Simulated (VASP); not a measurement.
A run of VASP 6.6.1 is set up as follows.

The input INCAR:

```
SYSTEM = FeSi
PREC = Accurate ; ENCUT = 520
EDIFF = 1E-6 ; ISMEAR = 0
SIGMA = 0.01 ; LREAL = .False.
LASPH = .True. ; NELM = 60
ALGO = Normal ; ISIF = 2
LWAVE = .False. ; LCHARG = .False.
GGA = PE ; NBANDS = 34
```

The input KPOINTS:

```
Automatic mesh
0
Gamma
  8 8 8
  0 0 0
```

The input POSCAR:

```
FeSi
1.0
    4.4479696384      0.0000000000      0.0000000000
    0.0000000000      4.4479696384      0.0000000000
    0.0000000000      0.0000000000      4.4479696384
Fe Si
4 4
Direct
    0.1359900668      0.1359900668      0.1359900668
    0.3640099332      0.8640099332      0.6359900668
    0.6359900668      0.3640099332      0.8640099332
    0.8640099332      0.6359900668      0.3640099332
    0.8407102850      0.8407102850      0.8407102850
    0.6592897150      0.1592897150      0.3407102850
    0.3407102850      0.6592897150      0.1592897150
    0.1592897150      0.3407102850      0.6592897150
```

Potentials or basis: VASP PAW PBE potentials, release 64 (Fe, Si).

Launch:

```console
$ cat potpaw_PBE.64/Fe/POTCAR potpaw_PBE.64/Si/POTCAR > POTCAR
$ mpirun -np 1 vasp_std > vasp.out
```

Task: Estimate the pressure.

Result: 0.2 GPa.

Task: What does it give for the largest force?

Result: 0.036 eV/Å.

Forces on the atoms (eV/Å):
```
Fe   0.021  0.021  0.021
Fe  -0.021 -0.021  0.021
Fe   0.021 -0.021 -0.021
Fe  -0.021  0.021 -0.021
Si   0.002  0.002  0.002
Si  -0.002 -0.002  0.002
Si   0.002 -0.002 -0.002
Si  -0.002  0.002 -0.002
```

Spin polarisation is off, so any magnetic state and its effect on volume and gap are missing.

Cost: the PBE single point behind this (8 atoms in its input) needed 3.9 min (wall time) on one MPI rank of Intel Xeon 8259CL. The host was shared with other jobs.
